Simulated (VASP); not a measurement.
Input of a VASP 6.6.1 run:

INCAR

```
SYSTEM = O
  PREC = Accurate
  ENCUT = 600
  EDIFF = 1E-6
  ISMEAR = 1
  SIGMA = 0.02
  LREAL = .FALSE.
  LASPH = .TRUE.
  NELM = 120
  ALGO = Normal
  ISIF = 2
  LWAVE = .FALSE.
  LCHARG = .FALSE.
  NBANDS = 16
  GGA_COMPAT = .FALSE.
```

The input KPOINTS:

```
Automatic mesh
0
G
  6 6 6
  0 0 0
```

File POSCAR:

```
O
1.0
    4.1358400000      0.0000000000      0.0000000000
    0.0000000000      4.1358400000      0.0000000000
    0.0000000000      0.0000000000      4.1358400000
O
3
Direct
    0.5000000000      0.5000000000      0.0000000000
    0.5000000000      0.0000000000      0.5000000000
    0.0000000000      0.5000000000      0.5000000000
```

Potentials or basis: VASP PAW LDA potentials, release 64 (O).

Command:

```bash
$ cat potpaw_LDA.64/O/POTCAR > POTCAR
$ mpirun -np 1 vasp_std > vasp.out
```

**Question.** What does it give for the band gap on the k mesh?

**Answer.** Zero (bands 9 and 10 overlap by 0.61 eV).

**Question.** Estimate the pressure.

**Answer.** -13.9 GPa.

Caveat: the cell stands under tension; the nearest neighbours stand farther apart than a usual bond.

Cost: the LDA single point behind this (3 atoms in its input) took 24 s (wall time) on one MPI rank of Intel Xeon 6975P-C (Granite Rapids). The host was shared, so the time is rough.
